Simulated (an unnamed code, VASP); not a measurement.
InO2 in VASP and in the unnamed code

INCAR

```
SYSTEM = InO2
PREC = Accurate ; ENCUT = 600
EDIFF = 1E-7 ; ISMEAR = 0
SIGMA = 0.1 ; LREAL = .False.
LASPH = .True. ; NELM = 150
ALGO = Normal ; ISIF = 3
LWAVE = .False. ; LCHARG = .False.
ISPIN = 2 ; MAGMOM = 0 1 1
LORBIT = 11 ; GGA = PE
IBRION = 2 ; NSW = 90
EDIFFG = -0.04
```

KPOINTS

```
Automatic mesh
0
Gamma
  12 12 2
  0 0 0
```

POSCAR

```
InO2
1.0
    2.3897924200      0.0000000000      0.0000000000
   -1.1948962100      2.0696209500      0.0000000000
    0.0000000000      0.0000000000     11.7629553500
In O
1 2
Direct
    0.0000000000      0.0000000000      0.0000000000
    0.3333333300      0.6666666700      0.8978554600
    0.3333333300      0.6666666700      0.1021445400
```

Input for the unnamed code:

```yaml
crystal:
  lattice:
    - [2.38979242, 0.0, 0.0]
    - [-1.19489621, 2.06962095, 0.0]
    - [0.0, 0.0, 11.76295535]
  atoms:
    - { symbol: In, position: [0.0, 0.0, 0.0] }
    - { symbol: O, position: [0.33333333, 0.66666667, 0.89785546], spin: 1.0 }
    - { symbol: O, position: [0.33333333, 0.66666667, 0.10214454], spin: 1.0 }
basis:
  ecutwfc: 420
kpoints:
  mp_grid: { grid: [12, 12, 2] }
hamiltonian:
  xc: pbe
scf:
  occupations: { method: gaussian, width: 0.1 }
  lower_state_search: "off"
output:
  forces: true
  stress: true
  eigenvalues: true
  populations: true
magnetization:
  spin_polarized: true
relax:
  adjacent_minimum: "off"
  f_tol: 0.04
  max_steps: 70
  cell: { stress_tol: 0.4 }
```

Change from the starting cell: species swapped into the Te2Mo type (P-6m2, No. 187).

Alike in both runs: task relaxation of cell and atoms; functional PBE; k mesh 12 × 12 × 2; occupations gaussian, width 0.1 eV; collinear spin.

```csv
,VASP,unnamed code
version,VASP 6.6.1,unnamed code
potentials or method,"VASP PAW PBE potentials, release 64 (In_d, O), cutoff 600 eV","scalar-relativistic, plane waves, PAW"
valence electrons in the cell,25,25
```

|  | VASP | unnamed code | unnamed code less VASP |
| --- | --- | --- | --- |
| net moment per atom (μB) | 0.00 | 0.00 | 0.000 |
| relaxed volume (Å³/atom) | 12.93 | 13.62 | +0.697 |
| relaxed length of the cell vector where the two differ most in proportion (Å) | 3.200 | 3.294 | +0.0937 |

The unnamed code's warnings: filled band counts differ across k points, seeded moment not kept.

Noted on VASP's run: the volume moved by over 15 %.

Cost of the runs:

|  | VASP | unnamed code |
| --- | --- | --- |
| wall time | not given | 9.9 min |
| run on | 1 core | 1 thread |
| processor | Intel Xeon Platinum 8559C (Emerald Rapids) | Arm Neoverse N1 |
| launch command | `mpirun -np 1 vasp_std > vasp.out` | `dft run input.yaml --threads 1 --pin off --max-ram 2048MiB --backend cpu --events-out ev --progress --plain --runs-dir out` |

Each run was timed once on a host shared with other jobs, which can slow it. The unnamed code's time covers its whole relaxation, of 35 steps. The unnamed code was a development build.
